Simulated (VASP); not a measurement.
# Al (Fm-3m) in VASP: relaxation of cell and atoms with PBE

Aim: the relaxation of cell and atoms of Al with PBE.

Everything below comes from runs of VASP 6.6.1. Logs are shortened: lines on timing, memory, paths and dates and some standing lists are left out, and cuts for length are marked.

### Step 1. The cell of the first run

The structure is cubic, space group Fm-3m (No. 225). Conventional cell: a = 4.171 Å, b = 4.171 Å, c = 4.171 Å, α = 90.00°, β = 90.00°, γ = 90.00°. Al (site symmetry m-3m) has 12 Al at 2.95 Å within 3.9 Å.

### Step 2. Relaxation of cell and atoms, PBE

Input file INCAR:

```
SYSTEM = Al
ALGO     = Normal         ! electronic algorithm
EDIFF    = 1E-7           ! SCF threshold, eV
EDIFFG   = -0.01          ! ionic threshold
ENCUT    = 500            ! plane-wave cutoff, eV
GGA      = PE             ! functional
GGA_COMPAT= .FALSE.      
IBRION   = 2              ! ionic algorithm
ISIF     = 3              ! what is computed and relaxed
ISMEAR   = 1              ! smearing method
LASPH    = .TRUE.         ! aspherical terms in the spheres
LCHARG   = .FALSE.        ! write CHGCAR
LREAL    = .FALSE.        ! projectors in reciprocal space
LWAVE    = .FALSE.        ! write WAVECAR
NELM     = 120            ! most SCF steps
NELMIN   = 4            
NSW      = 40             ! ionic steps
PREC     = Accurate       ! precision mode
SIGMA    = 0.27           ! smearing width, eV
```

Input file KPOINTS:

```
k-points
0
G
  6 6 6
  0 0 0
```

Input file POSCAR:

```
Al
1.0
    4.1715000000      0.0000000000      0.0000000000
    0.0000000000      4.1715000000      0.0000000000
    0.0000000000      0.0000000000      4.1715000000
Al
4
Direct
    0.0000000000      0.0000000000      0.0000000000
    0.0000000000      0.5000000000      0.5000000000
    0.5000000000      0.0000000000      0.5000000000
    0.5000000000      0.5000000000      0.0000000000
```

Potentials or basis: VASP PAW PBE potentials, release 64 (Al).

Command:

```
> cat potpaw_PBE.64/Al/POTCAR > POTCAR
> mpirun -np 1 vasp_std > vasp.out
```

OUTCAR:

```text
SYSTEM = Al
   EDIFF = 1E-7
   EDIFFG = -0.01
   ENCUT = 500
   GGA = PE
   IBRION = 2
   ISIF = 3
   ISMEAR = 1
   LASPH = .TRUE.
   LREAL = .FALSE.
   NELM = 120
   NELMIN = 4
   NSW = 40
   PREC = Accurate

 ion  position               nearest neighbor table
   1  0.000  0.000  0.000-   2 2.95   3 2.95   4 2.95   2 2.95   3 2.95   2 2.95   4 2.95   2 2.95
                             3 2.95   4 2.95   3 2.95   4 2.95
   2  0.000  0.500  0.500-   1 2.95   3 2.95   4 2.95   1 2.95   4 2.95   1 2.95   3 2.95   1 2.95
                             3 2.95   4 2.95   4 2.95   3 2.95
   3  0.500  0.000  0.500-   1 2.95   2 2.95   4 2.95   1 2.95   4 2.95   2 2.95   4 2.95   4 2.95
                             1 2.95   2 2.95   1 2.95   2 2.95
   4  0.500  0.500  0.000-   1 2.95   2 2.95   3 2.95   2 2.95   3 2.95   1 2.95   3 2.95   3 2.95
                             1 2.95   2 2.95   2 2.95   1 2.95

  LATTYP: Found a simple cubic cell.
 ALAT       =     4.1715000000

  Lattice vectors:

 A1 = (   4.1715000000,   0.0000000000,   0.0000000000)
 A2 = (   0.0000000000,   4.1715000000,   0.0000000000)
 A3 = (   0.0000000000,   0.0000000000,   4.1715000000)

Analysis of symmetry for initial positions (statically):
=====================================================================
 Subroutine PRICEL returns following result:

  LATTYP: Found a face centered cubic cell.
 ALAT       =     4.1715000000

  Lattice vectors:

 A1 = (   2.0857500000,  -2.0857500000,   0.0000000000)
 A2 = (   2.0857500000,   0.0000000000,   2.0857500000)
 A3 = (   0.0000000000,  -2.0857500000,   2.0857500000)

   4 primitive cells build up your supercell.

 Routine SETGRP: Setting up the symmetry group for a
 simple cubic supercell.

 Subroutine GETGRP returns: Found 48 space group operations
 (whereof 48 operations were pure point group operations)
 out of a pool of 48 trial point group operations.

The static configuration has the point symmetry O_h .

Analysis of symmetry for dynamics (positions and initial velocities):
=====================================================================
 Subroutine PRICEL returns following result:

  LATTYP: Found a face centered cubic cell.
 ALAT       =     4.1715000000

  Lattice vectors:

 A1 = (   2.0857500000,  -2.0857500000,   0.0000000000)
 A2 = (   2.0857500000,   0.0000000000,   2.0857500000)
 A3 = (   0.0000000000,  -2.0857500000,   2.0857500000)

   4 primitive cells build up your supercell.

 Routine SETGRP: Setting up the symmetry group for a
 simple cubic supercell.

 Subroutine GETGRP returns: Found 48 space group operations
 (whereof 48 operations were pure point group operations)
 out of a pool of 48 trial point group operations.

The dynamic configuration has the point symmetry O_h .

 Subroutine INISYM returns: Found 48 space group operations
 (whereof 48 operations are pure point group operations),
 and found     4 'primitive' translations

----------------------------------------------------------------------------------------

                                     Primitive cell

  volume of cell :      18.1475

  direct lattice vectors                    reciprocal lattice vectors
     2.085750000 -2.085750000  0.000000000     0.239721923 -0.239721923 -0.239721923
     2.085750000  0.000000000  2.085750000     0.239721923  0.239721923  0.239721923
     0.000000000 -2.085750000  2.085750000    -0.239721923 -0.239721923  0.239721923

  length of vectors
     2.949695938  2.949695938  2.949695938     0.415210550  0.415210550  0.415210550

  position of ions in fractional coordinates (direct lattice)
     0.000000000  0.000000000  0.000000000

  ion indices of the primitive-cell ions
   primitive index   ion index
                 1           1

----------------------------------------------------------------------------------------

 KPOINTS: k-points

Automatic generation of k-mesh.
 Grid dimensions read from file:
 generate k-points for:    6    6    6

 Generating k-lattice:

  Cartesian coordinates                     Fractional coordinates (reciprocal lattice)
     0.039953654  0.000000000  0.000000000     0.166666667  0.000000000  0.000000000
     0.000000000  0.039953654  0.000000000     0.000000000  0.166666667  0.000000000
     0.000000000  0.000000000  0.039953654     0.000000000  0.000000000  0.166666667

  Length of vectors
     0.039953654  0.039953654  0.039953654

  Shift w.r.t. Gamma in fractional coordinates (k-lattice)
     0.000000000  0.000000000  0.000000000

 Subroutine IBZKPT returns following result:
 ===========================================

 Found     20 irreducible k-points:

 Following reciprocal coordinates:
            Coordinates               Weight
  0.000000  0.000000  0.000000      1.000000
  0.166667  0.000000  0.000000      6.000000
  0.333333  0.000000  0.000000      6.000000
  0.500000  0.000000  0.000000      3.000000
  0.166667  0.166667  0.000000     12.000000
  0.333333  0.166667  0.000000     24.000000
[... 12 lines left out ...]
  0.500000  0.500000  0.333333      6.000000
  0.500000  0.500000  0.500000      1.000000
   k-points           NKPTS =     20   k-points in BZ     NKDIM =     20   number of bands    NBANDS=     10
   number of dos      NEDOS =    301   number of ions     NIONS =      4
   total plane-waves  NPLWV =  27000
   dimension x,y,z NGX =    30 NGY =   30 NGZ =   30
   dimension x,y,z NGXF=    60 NGYF=   60 NGZF=   60
   ions per type =               4
   NGX,Y,Z   is equivalent  to a cutoff of  11.96, 11.96, 11.96 a.u.
   NGXF,Y,Z  is equivalent  to a cutoff of  23.91, 23.91, 23.91 a.u.
 SYSTEM =  Al
   PREC   = accura    normal or accurate (medium, high low for compatibility)
   ISTART =      0    job   : 0-new  1-cont  2-samecut
   ICHARG =      2    charge: 1-file 2-atom 10-const
   ISPIN  =      1    spin polarized calculation?
   LNONCOLLINEAR =      F non collinear calculations
   LSORBIT =      F    spin-orbit coupling
   LASPH  =      T    aspherical Exc in radial PAW
   ENCUT  =  500.0 eV  36.75 Ry    6.06 a.u.   7.61  7.61  7.61*2*pi/ulx,y,z
   NELM   =    120;   NELMIN=  4; NELMDL= -5     # of ELM steps
   EDIFF  = 0.1E-06   stopping-criterion for ELM
   LREAL  =      F    real-space projection
   EDIFFG = -.1E-01   stopping-criterion for IOM
   NSW    =     40    number of steps for IOM
   IBRION =      2    ionic relax: 0-MD 1-quasi-New 2-CG
   NFREE  =      1    steps in history (QN), initial steepest desc. (CG)
   ISIF   =      3    stress and relaxation
   ISYM   =      2    0-nonsym 1-usesym 2-fastsym
   POTIM  = 0.5000    time-step for ionic-motion
   TEBEG  =    0.0;   TEEND  =   0.0 temperature during run
   PSTRESS=    0.0 pullay stress
   NELECT =      12.0000    total number of electrons
   NUPDOWN=      -1.0000    fix difference up-down
   EMIN   =  10.00;   EMAX   =-10.00  energy-range for DOS
   EFERMI =   0.00;   METHOD = LEGACY
   ISMEAR =     1;   SIGMA  =   0.27  broadening in eV -4-tet -1-fermi 0-gaus
   EFERMI_NEDOS =   21; number of points for ismear=-14 and -15
   IALGO  =     38    algorithm
   IMIX   =      4    mixing-type and parameters
     AMIX     =   0.40;   BMIX     =  1.00
     AMIX_MAG =   1.60;   BMIX_MAG =  1.00
  volume/ion in A,a.u.               =      18.15       122.47
  Fermi-wavevector in a.u.,A,eV,Ry     =   0.898483  1.697886 10.983588  0.807271
  Thomas-Fermi vector in A             =   2.021197
   LORBIT       =      0    0 simple, 1 ext, 2 COOP (PROOUT), +10 PAW based schemes
   GGA     = PE    functional components
   LHFCALC =     F    Hartree Fock is set to
   AEXX    =    0.0000 exact exchange contribution
   IVDW    =     0    specifies the selected vdW correction
   LEPSILON=     F    determine dielectric tensor
   LRPA    =     F    only Hartree local field effects (RPA)
 conjugate gradient relaxation of ions
 non-spin polarized calculation
 Methfessel and Paxton  Order N= 1 SIGMA  =   0.27
  energy-cutoff  :      500.00
  volume of cell :       72.59
 maximum number of plane-waves:      1856
   NGX = 15   NGY = 15   NGZ = 15

--------------------------------------- Ionic step        1  -------------------------------------------

 number of electron      12.0000000 magnetization

 Free energy of the ion-electron system (eV)
  ---------------------------------------------------
  ext. energy  EPLUGINS =         0.00000000
  ---------------------------------------------------
  free energy    TOTEN  =       -14.94530554 eV

  energy without entropy =      -14.94732920  energy(sigma->0) =      -14.94598010

 E-fermi :   6.8930     XC(G=0):  -9.8569

 val. band max:        6.8222197117   @ k =   0.3333   0.3333   0.1667
 cond. band min:       7.1929289624   @ k =   0.5000   0.3333   0.0000
 fundamental gap:      0.3707092507
 Fermi energy:         6.8930379265

 k-point     1 :       0.0000    0.0000    0.0000
  band No.  band energies     occupation
      1      -3.4508      2.00000
      2       4.3484      2.00000
      3       4.3484      2.00000
      4       4.3484      2.00000
      5       5.4411      2.00000
      6       5.4411      2.00000
      7       5.4411      2.00000
      8      12.2122     -0.00000
      9      12.2130     -0.00000
     10      12.2330     -0.00000
[... 318 lines left out ...]
  energy  without entropy=      -15.0634588463  energy(sigma->0) =      -15.06857819

--------------------------------------- Ionic step        3  -------------------------------------------

 number of electron      12.0000000 magnetization

 Free energy of the ion-electron system (eV)
  ---------------------------------------------------
  ext. energy  EPLUGINS =         0.00000000
  ---------------------------------------------------
  free energy    TOTEN  =       -15.07191865 eV

  energy without entropy =      -15.06513518  energy(sigma->0) =      -15.06965749

 E-fermi :   7.8201     XC(G=0): -10.1836

 val. band max:        7.7268299289   @ k =   0.3333   0.3333   0.1667
 cond. band min:       8.0464500059   @ k =   0.5000   0.3333   0.0000
 fundamental gap:      0.3196200770
 Fermi energy:         7.8200985959

 k-point     1 :       0.0000    0.0000    0.0000
  band No.  band energies     occupation
      1      -3.1463      2.00000
      2       5.0489      2.00000
      3       5.0489      2.00000
      4       5.0489      2.00000
      5       6.3641      2.00000
      6       6.3641      2.00000
      7       6.3641      2.00000
      8      13.2209      0.00000
      9      13.2209      0.00000
     10      13.2209      0.00000
[... 276 lines left out ...]
  FREE ENERGIE OF THE ION-ELECTRON SYSTEM (eV)
  ---------------------------------------------------
  free  energy   TOTEN  =       -15.0719186453 eV

  energy  without entropy=      -15.0651351845  energy(sigma->0) =      -15.06965749

 reached required accuracy - stopping structural energy minimisation
```

Wall time 18 s (1 thread of Intel Xeon 8481C, shared host); peak memory 0.16 GiB.

What came out:

* Free energy: -15.0719 eV
* Relaxed volume: 16.56 Å³/atom
* Relaxed cell: a = 4.046 Å, b = 4.046 Å, c = 4.046 Å, α = 90.00°, β = 90.00°, γ = 90.00°
* Space group after relaxing (to 0.1 Å): Fm-3m (No. 225)
* Energy gained by relaxing: 31.7 meV/atom
* Ionic steps: 3
* Pressure after relaxing: 0.0 GPa
* Band gap on the k mesh: zero (bands 6 and 7 overlap by 5.61 eV)

The path:
| step | energy change (eV) | largest force (eV/Å) | pressure (GPa) | volume (Å³) |
| --- | --- | --- | --- | --- |
| 1 | 0.0000 | 0.0000 | -5.91 | 72.59 |
| 2 | -0.1258 | 0.0000 | 0.55 | 65.78 |
| 3 | -0.1266 | 0.0000 | 0.01 | 66.23 |

Final structure:
```
Al
1.0
     4.04593    0.00000    0.00000
     0.00000    4.04593    0.00000
     0.00000    0.00000    4.04593
Al
4
Direct
  0.00000 0.00000 0.00000
  0.00000 0.50000 0.50000
  0.50000 0.00000 0.50000
  0.50000 0.50000 0.00000
```

The gap in the log of VASP goes by the Fermi energy; the results here count the filled bands.